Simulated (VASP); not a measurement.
Wanted: the native input for a VASP 6.6.1 run.

- Task: single point
- Functional: PBE
- Potentials or basis: VASP PAW PBE potentials, release 64 (Hf_pv, Ca_sv, Cl)
- Cutoff: 520 eV
- k mesh: 3 × 3 × 3, shifted
- Occupations: fermi-dirac, width 0.1 eV
- Spin: no spin polarisation
- Dipole correction: no
- k mesh for the DOS: 5 × 5 × 5
- Occupations for the DOS: tetrahedron
- Further INCAR settings: ALGO = Fast; EDIFF = 1e-06

The system is CaHfCl8 (a cell with a defect).

```xyz
10
Lattice="6.4051 -0.0730 -0.0972 -0.0852 7.1627 -0.1414 -2.1386 -0.0889 6.0928" Properties=species:S:1:pos:R:3 pbc="T T T"
Hf    2.5642    2.3438    1.4386
Ca    1.5460    4.6251    4.4523
Cl    1.6883    4.3093   -0.1104
Cl    3.5224    4.2260    2.8328
Cl    2.4847    2.6774    5.9318
Cl    0.6689    2.7774    2.9475
Cl    1.4999    0.9862    0.0786
Cl    3.8184    0.8504    2.8250
Cl    2.7358    6.0156    5.7666
Cl    0.4009    6.0961    3.0245
```

One way to write it, as run:

POSCAR

```
CaHfCl8
1.0
    6.4051200000     -0.0730430000     -0.0971600000
   -0.0851650000      7.1627000000     -0.1413680000
   -2.1386210000     -0.0889430000      6.0927740000
Hf Ca Cl
1 1 8
Direct
    0.4888370000      0.3353390000      0.2516990000
    0.5019220000      0.6602070000      0.7540680000
    0.2717010000      0.6044000000      0.0002300000
    0.7217130000      0.6034570000      0.4904600000
    0.7251340000      0.3935420000      0.9942670000
    0.2757740000      0.3967470000      0.4973800000
    0.2427310000      0.1404150000      0.0200260000
    0.7577800000      0.1324050000      0.4788180000
    0.7653220000      0.8598080000      0.9786270000
    0.2477580000      0.8600750000      0.5203220000
```

INCAR.step1

```
PREC = Accurate ; ENCUT = 520
EDIFF = 1E-6 ; ISMEAR = -1
SIGMA = 0.1 ; LREAL = F
LASPH = T ; NELM = 100
ALGO = Fast ; ISIF = 2
LWAVE = F ; LCHARG = T
LMAXMIX = 4 ; GGA = PE
NBANDS = 49
```

KPOINTS.step1

```
Automatic mesh
0
Gamma
  3 3 3
  0.5 0 0
```

INCAR.step2

```
PREC = Accurate ; ENCUT = 520
EDIFF = 1E-6 ; ISMEAR = -5
SIGMA = 0.1 ; LREAL = F
LASPH = T ; NELM = 100
ALGO = Fast ; ISIF = 2
LWAVE = F ; LCHARG = F
LMAXMIX = 4 ; GGA = PE
LORBIT = 11 ; NEDOS = 1001
ICHARG = 11
```

KPOINTS.step2

```
Automatic mesh
0
Gamma
  5 5 5
```

Potentials or basis: VASP PAW PBE potentials, release 64 (Hf_pv, Ca_sv, Cl).

The run is started by

```sh
$ cat potpaw_PBE.64/Hf_pv/POTCAR potpaw_PBE.64/Ca_sv/POTCAR potpaw_PBE.64/Cl/POTCAR > POTCAR
$ cp INCAR.step1 INCAR
$ cp KPOINTS.step1 KPOINTS
$ mpirun -np 1 vasp_std > vasp.out
$ cp INCAR.step2 INCAR
$ cp KPOINTS.step2 KPOINTS
$ mpirun -np 1 vasp_std > vasp.out
```

Results of the run:

```yaml
Valence_electrons_inside_the_program's_atomic_spheres: Hf 8.28; Ca 8.41; Cl 5.14, 5.08, 5.15, 5.17, 5.11, 5.04, 5.07 (each value once)
```

Wall time 7.7 min on 1 thread of Intel(R) Xeon(R) 6975P-C (Granite Rapids), on a shared host, peak memory 0.79 GiB.
